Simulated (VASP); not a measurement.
**CoSi2: single point with PBEsol**

CoSi2:

```
CELL_PARAMETERS angstrom
0.00000 2.65641 2.65641
2.65641 0.00000 2.65641
2.65641 2.65641 0.00000
ATOMIC_POSITIONS crystal
Co 0.00000 0.00000 0.00000
Si 0.25000 0.25000 0.25000
Si 0.75000 0.75000 0.75000
```

```yaml
Program: VASP 6.6.1
Task: single point
Functional: PBEsol
Potentials_or_basis: VASP PAW PBE potentials, release 64 (Co, Si)
Cutoff: 600 eV
k_mesh: 14 × 14 × 14
Occupations: gaussian, width 0.1 eV
Spin: no spin polarisation
Dipole_correction: no
Further_INCAR_settings: ALGO = Normal; EDIFF = 1e-06; NBANDS = 16
```

```json
{
 "Pressure": "0.0 GPa",
 "Band gap on the k mesh": "zero (an odd number of electrons rules out a gap without spin polarisation)"
}
```

Levels at points of the mesh, in eV from the Fermi level:
```tsv
k point	band 6	band 7	band 8	band 9	band 10	band 11	band 12	band 13
(0.00, 0.00, 0.00)	-2.00	1.02	3.42	3.42	3.42	3.51	3.51	3.51
(0.50, 0.00, 0.00)	-1.72	-1.72	-0.49	-0.49	2.72	3.48	3.48	4.55
(0.50, 0.50, 0.00)	-2.06	-2.06	-2.01	-1.40	1.67	2.87	8.60	9.82
```

It took 58 s on 1 thread of Intel Xeon 8481C, on a shared host, peak memory 0.22 GiB.

Caveat: the PAW data sets were made with another functional, which shifts forces and pressure a little; an odd number of electrons without spin polarisation forces a metal; a magnetic or distorted state may lie lower. Spin polarisation is off, so any magnetic state and its effect on volume and gap are missing.
